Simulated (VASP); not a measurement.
# HfSeS in VASP: a series of runs

HfSeS is run at these levels: PBE+D3(BJ); tasks: single point.

All numbers are computed with VASP 6.6.1; they aren't measurements. Logs are shortened: lines on timing, memory, paths and dates and some standing lists are left out, and cuts for length are marked.

## Step 1: The cell of the first run

The cell holds a slab with vacuum, 3 atoms: a = 3.492 Å, b = 3.492 Å, c = 32.000 Å, α = 90.00°, β = 90.00°, γ = 120.00°.

## Step 2: Single point, PBE+D3(BJ)

Input file INCAR:

```
SYSTEM = HfSeS
ALGO = Normal
DIPOL = 0.5 0.5 0.500
EDIFF = 1E-6
ENCUT = 400
GGA = PE
GGA_COMPAT = .False.
IDIPOL = 3
ISIF = 2
ISMEAR = 0
IVDW = 12
LASPH = .True.
LCHARG = .False.
LDIPOL = .True.
LREAL = .False.
LWAVE = .False.
NBANDS = 18
NELM = 120
NELMDL = -8
PREC = Accurate
SIGMA = 0.02
```

Input file KPOINTS:

```
k-points
0
Gamma
  9 9 1
  0 0 0
```

Input file POSCAR:

```
HfSeS
1.0
    3.4920000000      0.0000000000      0.0000000000
   -1.7460000000      3.0241607100      0.0000000000
    0.0000000000      0.0000000000     32.0000000000
Hf S Se
1 1 1
Direct
    0.0000000000      0.0000000000      0.5024325377
    0.3333333333      0.6666666667      0.5462213176
    0.6666666667      0.3333333333      0.4513463176
```

Potentials or basis: VASP PAW PBE potentials, release 64 (Hf_pv, S, Se).

Command:

```
cat potpaw_PBE.64/Hf_pv/POTCAR potpaw_PBE.64/S/POTCAR potpaw_PBE.64/Se/POTCAR > POTCAR
mpirun -np 1 vasp_std > vasp.out
```

OUTCAR:

```text
SYSTEM = HfSeS
   EDIFF = 1E-6
   ENCUT = 400
   GGA = PE
   ISIF = 2
   ISMEAR = 0
   IVDW = 12
   LASPH = .True.
   LREAL = .False.
   NELM = 120
   NELMDL = -8
   PREC = Accurate
 IVDW          = 12

 ion  position               nearest neighbor table
   1  0.000  0.000  0.502-   2 2.46   2 2.46   2 2.46   3 2.60   3 2.60   3 2.60
   2  0.333  0.667  0.546-   1 2.46   1 2.46   1 2.46
   3  0.667  0.333  0.451-   1 2.60   1 2.60   1 2.60

  LATTYP: Found a hexagonal cell.
 ALAT       =     3.4920000000
 C/A-ratio  =     9.1638029782

  Lattice vectors:

 A1 = (   3.4920000000,   0.0000000000,   0.0000000000)
 A2 = (  -1.7460000000,   3.0241607100,   0.0000000000)
 A3 = (   0.0000000000,   0.0000000000,  32.0000000000)

Analysis of symmetry for initial positions (statically):
=====================================================================
 Subroutine PRICEL returns:
 Original cell was already a primitive cell.

 Routine SETGRP: Setting up the symmetry group for a
 hexagonal supercell.

 Subroutine GETGRP returns: Found  6 space group operations
 (whereof  6 operations were pure point group operations)
 out of a pool of 24 trial point group operations.

The static configuration has the point symmetry C_3v.

Analysis of symmetry for dynamics (positions and initial velocities):
=====================================================================
 Subroutine PRICEL returns:
 Original cell was already a primitive cell.

 Routine SETGRP: Setting up the symmetry group for a
 hexagonal supercell.

 Subroutine GETGRP returns: Found  6 space group operations
 (whereof  6 operations were pure point group operations)
 out of a pool of 24 trial point group operations.

The dynamic configuration has the point symmetry C_3v.

 Subroutine INISYM returns: Found  6 space group operations
 (whereof  6 operations are pure point group operations),
 and found     1 'primitive' translations

----------------------------------------------------------------------------------------

                                     Primitive cell

  volume of cell :     337.9318

  direct lattice vectors                    reciprocal lattice vectors
     3.492000000  0.000000000  0.000000000     0.286368843  0.165335129  0.000000000
    -1.746000000  3.024160710  0.000000000     0.000000000  0.330670257  0.000000000
     0.000000000  0.000000000 32.000000000     0.000000000  0.000000000  0.031250000

  length of vectors
     3.492000000  3.492000000 32.000000000     0.330670257  0.330670257  0.031250000

  position of ions in fractional coordinates (direct lattice)
     0.000000000  0.000000000  0.502432538
     0.333333333  0.666666667  0.546221318
     0.666666667  0.333333333  0.451346318

  ion indices of the primitive-cell ions
   primitive index   ion index
                 1           1
                 2           2
                 3           3

----------------------------------------------------------------------------------------

 KPOINTS: k-points

Automatic generation of k-mesh.
 Grid dimensions read from file:
 generate k-points for:    9    9    1

 Generating k-lattice:

  Cartesian coordinates                     Fractional coordinates (reciprocal lattice)
     0.031818760  0.018370570  0.000000000     0.111111111 -0.000000000  0.000000000
     0.000000000  0.036741140  0.000000000     0.000000000  0.111111111  0.000000000
     0.000000000  0.000000000  0.031250000     0.000000000  0.000000000  1.000000000

  Length of vectors
     0.036741140  0.036741140  0.031250000

  Shift w.r.t. Gamma in fractional coordinates (k-lattice)
     0.000000000  0.000000000  0.000000000

 Subroutine IBZKPT returns following result:
 ===========================================

 Found     12 irreducible k-points:

 Following reciprocal coordinates:
            Coordinates               Weight
  0.000000  0.000000  0.000000      1.000000
  0.111111  0.000000  0.000000      6.000000
  0.222222  0.000000  0.000000      6.000000
  0.333333  0.000000  0.000000      6.000000
  0.444444  0.000000  0.000000      6.000000
  0.111111  0.111111  0.000000      6.000000
  0.222222  0.111111  0.000000     12.000000
  0.333333  0.111111  0.000000     12.000000
  0.444444  0.111111  0.000000      6.000000
  0.222222  0.222222  0.000000      6.000000
  0.333333  0.222222  0.000000     12.000000
  0.333333  0.333333  0.000000      2.000000
   k-points           NKPTS =     12   k-points in BZ     NKDIM =     12   number of bands    NBANDS=     18
   number of dos      NEDOS =    301   number of ions     NIONS =      3
   total plane-waves  NPLWV = 120960
   dimension x,y,z NGX =    24 NGY =   24 NGZ =  210
   dimension x,y,z NGXF=    48 NGYF=   48 NGZF=  420
   ions per type =               1   1   1
   NGX,Y,Z   is equivalent  to a cutoff of  11.43, 11.43, 10.91 a.u.
   NGXF,Y,Z  is equivalent  to a cutoff of  22.85, 22.85, 21.82 a.u.
 SYSTEM =  HfSeS
   PREC   = accura    normal or accurate (medium, high low for compatibility)
   ISTART =      0    job   : 0-new  1-cont  2-samecut
   ICHARG =      2    charge: 1-file 2-atom 10-const
   ISPIN  =      1    spin polarized calculation?
   LNONCOLLINEAR =      F non collinear calculations
   LSORBIT =      F    spin-orbit coupling
   LASPH  =      T    aspherical Exc in radial PAW
   ENCUT  =  400.0 eV  29.40 Ry    5.42 a.u.   5.69  5.69 52.18*2*pi/ulx,y,z
   NELM   =    120;   NELMIN=  2; NELMDL= -8     # of ELM steps
   EDIFF  = 0.1E-05   stopping-criterion for ELM
   LREAL  =      F    real-space projection
   EDIFFG = 0.1E-04   stopping-criterion for IOM
   NSW    =      0    number of steps for IOM
   IBRION =     -1    ionic relax: 0-MD 1-quasi-New 2-CG
   NFREE  =      0    steps in history (QN), initial steepest desc. (CG)
   ISIF   =      2    stress and relaxation
   ISYM   =      2    0-nonsym 1-usesym 2-fastsym
   POTIM  = 0.5000    time-step for ionic-motion
   TEBEG  =    0.0;   TEEND  =   0.0 temperature during run
   PSTRESS=    0.0 pullay stress
   NELECT =      22.0000    total number of electrons
   NUPDOWN=      -1.0000    fix difference up-down
   EMIN   =  10.00;   EMAX   =-10.00  energy-range for DOS
   EFERMI =   0.00;   METHOD = LEGACY
   ISMEAR =     0;   SIGMA  =   0.02  broadening in eV -4-tet -1-fermi 0-gaus
   EFERMI_NEDOS =   21; number of points for ismear=-14 and -15
   IALGO  =     38    algorithm
   IMIX   =      4    mixing-type and parameters
     AMIX     =   0.40;   BMIX     =  1.00
     AMIX_MAG =   1.60;   BMIX_MAG =  1.00
  volume/ion in A,a.u.               =     112.64       760.16
  Fermi-wavevector in a.u.,A,eV,Ry     =   0.658576  1.244529  5.901154  0.433723
  Thomas-Fermi vector in A             =   1.730441
   LORBIT       =      0    0 simple, 1 ext, 2 COOP (PROOUT), +10 PAW based schemes
   GGA     = PE    functional components
   LHFCALC =     F    Hartree Fock is set to
   AEXX    =    0.0000 exact exchange contribution
   IVDW    =    12    specifies the selected vdW correction
   LEPSILON=     F    determine dielectric tensor
   LRPA    =     F    only Hartree local field effects (RPA)
 non-spin polarized calculation
 Gauss-broadening in eV      SIGMA  =   0.02
  energy-cutoff  :      400.00
  volume of cell :      337.93
 maximum number of plane-waves:      6165
 NGX is ok and might be reduce to    24
   NGX = 11   NGY = 11   NGZ =105

 dipolmoment           0.000000      0.000000      0.005595 electrons x Angstroem

 number of electron      21.9999999 magnetization

 dipolmoment           0.000000      0.000000     -0.003103 electrons x Angstroem

 Free energy of the ion-electron system (eV)
  ---------------------------------------------------
  ext. energy  EPLUGINS =         0.00000000
  ---------------------------------------------------
  free energy    TOTEN  =       -21.60476417 eV

  energy without entropy =      -21.60476417  energy(sigma->0) =      -21.60476417

 E-fermi :  -3.2697     XC(G=0):  -2.2448

 val. band max:       -3.3915333514   @ k =   0.0000   0.0000   0.0000
 cond. band min:      -3.1648839189   @ k =   0.4444   0.0000   0.0000
 fundamental gap:      0.2266494324
 Fermi energy:        -3.2697093203

 k-point     1 :       0.0000    0.0000    0.0000
  band No.  band energies     occupation
      1     -34.4251      2.00000
      2     -34.2741      2.00000
      3     -34.2741      2.00000
      4     -17.5094      2.00000
      5     -16.0742      2.00000
      6      -8.7379      2.00000
[... 10 lines left out ...]
     17       1.8555      0.00000
     18       1.9335      0.00000

 k-point     2 :       0.1111    0.0000    0.0000
  band No.  band energies     occupation
      1     -34.4175      2.00000
      2     -34.3104      2.00000
      3     -34.2820      2.00000
      4     -17.3403      2.00000
      5     -16.0620      2.00000
      6      -8.5429      2.00000
[... 10 lines left out ...]
     17       1.8145      0.00000
     18       1.8628      0.00000

 k-point     3 :       0.2222    0.0000    0.0000
  band No.  band energies     occupation
      1     -34.4052      2.00000
      2     -34.3938      2.00000
      3     -34.3022      2.00000
      4     -16.8922      2.00000
      5     -16.0218      2.00000
      6      -8.0964      2.00000
[... 10 lines left out ...]
     17       2.2794      0.00000
     18       2.5066      0.00000

 k-point     4 :       0.3333    0.0000    0.0000
  band No.  band energies     occupation
      1     -34.5024      2.00000
      2     -34.3750      2.00000
      3     -34.3249      2.00000
      4     -16.3980      2.00000
      5     -15.8850      2.00000
      6      -8.4621      2.00000
[... 123 lines left out ...]
      4     -16.1253      2.00000
      5     -15.8592      2.00000
      6      -8.2761      2.00000
[... 10 lines left out ...]
     17       3.5383      0.00000
     18       3.9751      0.00000

 k-point    11 :       0.3333    0.2222    0.0000
  band No.  band energies     occupation
      1     -34.5284      2.00000
      2     -34.4150      2.00000
      3     -34.3543      2.00000
      4     -15.9886      2.00000
      5     -15.6168      2.00000
      6      -8.6232      2.00000
[... 10 lines left out ...]
     17       3.7739      0.00000
     18       4.1639      0.00000

 k-point    12 :       0.3333    0.3333    0.0000
  band No.  band energies     occupation
      1     -34.4876      2.00000
      2     -34.4773      2.00000
      3     -34.3507      2.00000
      4     -15.8923      2.00000
      5     -15.5836      2.00000
      6      -8.0877      2.00000
[... 10 lines left out ...]
     17       3.7271      0.00000
     18       5.2050      0.00000

------------------------ aborting loop because EDIFF is reached ----------------------------------------

 vacuum level on the upper side and lower side of the slab       (xc-potential included)        -0.033         0.019

 Edisp (eV)   -0.80809

 E8    (eV) :    -0.3823

  FORCE on cell =-STRESS in cart. coord.  units (eV):
  Direction    XX          YY          ZZ          XY          YZ          ZX
  --------------------------------------------------------------------------------------
  -------------------------------------------------------------------------------------
  Total       5.26904     5.26904     3.10914     0.00000     0.00000    -0.00000
  in kB      24.98117    24.98117    14.74084     0.00000     0.00000    -0.00000
  external pressure =       21.57 kB  Pullay stress =        0.00 kB

 VOLUME and BASIS-vectors are now :
 -----------------------------------------------------------------------------
  energy-cutoff  :      400.00
  volume of cell :      337.93
      direct lattice vectors                 reciprocal lattice vectors
     3.492000000  0.000000000  0.000000000     0.286368843  0.165335129  0.000000000
    -1.746000000  3.024160710  0.000000000     0.000000000  0.330670257  0.000000000
     0.000000000  0.000000000 32.000000000     0.000000000  0.000000000  0.031250000

 POSITION                                       TOTAL-FORCE (eV/Angst)
 -----------------------------------------------------------------------------------
      0.00000      0.00000     16.07784         0.000000     -0.000000     -0.087544
     -0.00000      2.01611     17.47908         0.000000     -0.000000      1.081184
      1.74600      1.00805     14.44308        -0.000000      0.000000     -0.993640
 -----------------------------------------------------------------------------------
    total drift:                               -0.000000     -0.000000     -0.000346

  FREE ENERGIE OF THE ION-ELECTRON SYSTEM (eV)
  ---------------------------------------------------
  free  energy   TOTEN  =       -22.4128567673 eV

  energy  without entropy=      -22.4128567673  energy(sigma->0) =      -22.41285677

 vacuum level on the upper side and lower side of the slab         1.811         1.864
```

Run time: 2 min. Hardware: 1 thread of Intel Xeon 8481C, shared host; peak memory 0.34 GiB.

What came out:

- Free energy: -22.4129 eV
- Largest force: 1.081 eV/Å
- Band gap on the k mesh: 0.23 eV (least direct gap 1.44 eV)
- Dispersion energy per atom: -0.269 eV

Forces on the atoms (eV/Å):
```
Hf   0.000  0.000 -0.088
S    0.000  0.000  1.081
Se   0.000  0.000 -0.994
```

Levels at points of the mesh, in eV from the valence-band top:
```tsv
k point	band 9	band 10	band 11	band 12	band 13	band 14
(0.00, 0.00, 0.00)	-1.90	0.00	0.00	1.44	1.44	1.82
```

Caveat: semilocal functionals underestimate gaps, and a narrow one can read as zero; spin-orbit coupling is left out, which moves the levels of the heavy elements.

## Step 3: Single point, PBE+D3(BJ)

This run uses another cell than the first one.

Input file INCAR:

```
PREC = Accurate ; ENCUT = 400
EDIFF = 1E-6 ; ISMEAR = 0
SIGMA = 0.02 ; LREAL = False
LASPH = True ; NELM = 120
ALGO = Normal ; ISIF = 2
LWAVE = False ; LCHARG = False
LDIPOL = True ; IDIPOL = 3
DIPOL = 0.5 0.5 0.500 ; GGA = PE
IVDW = 12 ; NBANDS = 18
GGA_COMPAT = False ; NELMDL = -8
```

Input file KPOINTS:

```
regular mesh
0
Gamma
  9 9 1
```

Input file POSCAR:

```
HfSeS
1.0
    3.6750000000      0.0000000000      0.0000000000
   -1.8375000000      3.1826433589      0.0000000000
    0.0000000000      0.0000000000     32.0000000000
Hf S Se
1 1 1
Direct
    0.0000000000      0.0000000000      0.5024325377
    0.3333333333      0.6666666667      0.5462213176
    0.6666666667      0.3333333333      0.4513463176
```

Potentials or basis: VASP PAW PBE potentials, release 64 (Hf_pv, S, Se).

Command:

```
cat potpaw_PBE.64/Hf_pv/POTCAR potpaw_PBE.64/S/POTCAR potpaw_PBE.64/Se/POTCAR > POTCAR
mpirun -np 1 vasp_std > vasp.out
```

Run time: 1.8 min. Hardware: 1 thread of Intel Xeon 8481C, shared host; peak memory 0.35 GiB.

Results (log left out):

```
Free energy                : -22.6660 eV
Largest force              : 0.056 eV/Å
Band gap on the k mesh     : 0.76 eV (least direct gap 1.61 eV)
Dispersion energy per atom : -0.241 eV
```

Forces in eV/Å, atoms in the order of the input:
```
Hf   0.000  0.000  0.011
S    0.000  0.000 -0.056
Se   0.000  0.000  0.044
```

Levels at points of the mesh, in eV from the valence-band top:
| k point | band 9 | band 10 | band 11 | band 12 | band 13 | band 14 |
| --- | --- | --- | --- | --- | --- | --- |
| (0.00, 0.00, 0.00) | -1.29 | 0.00 | 0.00 | 1.61 | 1.61 | 2.18 |

Caveat: semilocal functionals underestimate gaps, and a narrow one can read as zero; spin-orbit coupling is left out, which moves the levels of the heavy elements.

## Step 4: Single point, PBE+D3(BJ)

Input file INCAR:

```
ALGO     = Normal         # electronic algorithm
DIPOL    = 0.5 0.5 0.500
EDIFF    = 1E-6           # SCF threshold, eV
ENCUT    = 400            # plane-wave cutoff, eV
GGA      = PE             # functional
GGA_COMPAT= False        
IDIPOL   = 3            
ISIF     = 2              # what is computed and relaxed
ISMEAR   = 0              # smearing method
IVDW     = 12             # dispersion correction
LASPH    = True           # aspherical terms in the spheres
LCHARG   = False          # write CHGCAR
LDIPOL   = True         
LREAL    = False          # projectors in reciprocal space
LWAVE    = False          # write WAVECAR
NBANDS   = 18             # bands
NELM     = 120            # most SCF steps
NELMDL   = -8           
PREC     = Accurate       # precision mode
SIGMA    = 0.02           # smearing width, eV
```

Input file KPOINTS:

```
k-points
0
Gamma
  9 9 1
```

Input file POSCAR:

```
HfSeS
1.0
    3.4920000000      0.0000000000      0.0000000000
   -1.7460000000      3.0241607100      0.0000000000
    0.0000000000      0.0000000000     32.0000000000
Hf S Se
1 1 1
Direct
    0.0000000000      0.0000000000      0.5021957795
    0.3333333333      0.6666666667      0.5431431926
    0.6666666667      0.3333333333      0.4544244426
```

Command:

```
cat potpaw_PBE.64/Hf_pv/POTCAR potpaw_PBE.64/S/POTCAR potpaw_PBE.64/Se/POTCAR > POTCAR
mpirun -np 1 vasp_std > vasp.out
```

It took 48 s on 1 thread of Intel Xeon 8481C, shared host; peak memory 0.34 GiB.

It converged, with:

- Free energy: -22.0612 eV
- Largest force: 2.636 eV/Å
- Band gap on the k mesh: 0.55 eV (least direct gap 1.45 eV)
- Dispersion energy per atom: -0.275 eV

Forces on the atoms (eV/Å):
```
Hf   0.000  0.000  0.159
S    0.000  0.000  2.478
Se   0.000  0.000 -2.636
```

Levels at points of the mesh, in eV from the valence-band top:
```csv
k point,band 8,band 9,band 10,band 11,band 12,band 13,band 14,band 15
"(0.00, 0.00, 0.00)",-3.56,-1.65,0.00,0.00,1.45,1.45,2.30,4.74
```

Caveat: semilocal functionals underestimate gaps, and a narrow one can read as zero; spin-orbit coupling is left out, which moves the levels of the heavy elements.

## Step 5: Overview

| cell | gap on the mesh (eV) | largest force (eV/Å) |
| --- | --- | --- |
| a = 3.492, b = 3.492, c = 32.000 Å, angles 90.0, 90.0, 120.0°, 3 atoms, atomic positions A | 0.23 | 1.08 |
| a = 3.675, b = 3.675, c = 32.000 Å, angles 90.0, 90.0, 120.0°, 3 atoms, atomic positions A | 0.76 | 0.06 |
| a = 3.492, b = 3.492, c = 32.000 Å, angles 90.0, 90.0, 120.0°, 3 atoms, atomic positions B | 0.55 | 2.64 |

Alike in all rows: task single point; level PBE+D3(BJ); potentials or basis VASP PAW PBE potentials, release 64 (Hf_pv, S, Se); no spin polarisation; k mesh 9 × 9 × 1; cutoff (eV) 400; smearing gaussian 0.02 eV.

Caveats: semilocal functionals underestimate gaps, and a narrow one can read as zero; spin-orbit coupling is left out, which moves the levels of the heavy elements.

Total energies depend on the potentials used, so only differences within one code and one set of settings carry meaning.
